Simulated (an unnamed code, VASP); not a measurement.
## TaN in VASP and in the unnamed code

```
Ta N
1.0
     0.00000    2.17384    2.17384
     2.17384    0.00000    2.17384
     2.17384    2.17384    0.00000
Ta N
1 1
Direct
  0.49674 0.50326 0.50326
  0.04209 0.95791 0.95791
```

Change from the starting cell: mode 4 frozen in at -0.183 Å and mode 6 at +0.000 Å (largest displacements).

Alike in both runs: task single point; functional LDA; k mesh 18 × 18 × 18; occupations gaussian, width 0.15 eV; no spin polarisation.

|  | VASP | unnamed code |
| --- | --- | --- |
| version | VASP 6.6.1 | unnamed code |
| potentials or method | VASP PAW LDA potentials, release 64 (Ta_pv, N), cutoff 520 eV | scalar-relativistic, plane waves, PAW |
| valence electrons in the cell | 16 | 18 |

The unnamed code gave:

| Item | Value |
| --- | --- |
| gap on the k mesh at the Fermi level (eV) | none |
| pressure (GPa) | 7.4 |
| traceless stress, the component that is largest in VASP (GPa) | 14.60 |
| rms of the force components (eV/Å) | 1.303 |

Estimate VASP's values.

gap on the k mesh at the Fermi level (eV): none; pressure (GPa): 9.7; traceless stress, the component that is largest in VASP (GPa): 14.92; rms of the force components (eV/Å): 1.329.

LDA's correlation is that of Perdew and Zunger in VASP and of Perdew and Wang (1992) in the unnamed code. Atom by atom the forces differ by 0.026 eV/Å (rms over components). A gap of «none» marks a metal or a gap that the smearing closes. VASP's potentials hold 16 valence electrons a cell and the unnamed code's 18, so a difference there can come from the potentials and not from the codes.

Neither program's run includes spin-orbit coupling.

How long it took:

|  | VASP | unnamed code |
| --- | --- | --- |
| wall time | not given | 12 s |
| run on | 1 core | 1 thread |
| processor | AMD EPYC 9R45 (Zen 5) | AMD EPYC 7R43 (Zen 3) |
| launch command | `mpirun -np 1 vasp_std > vasp.out` | `dft run input.yaml --threads 1 --pin off --max-ram 2048MiB --backend cpu --events-out ev --progress --plain --runs-dir out` |

Each time is that of a single run on a host shared with other jobs, which can slow it. A time includes anything else that the run computed. The unnamed code was a development build. These times show the scale of the cost.
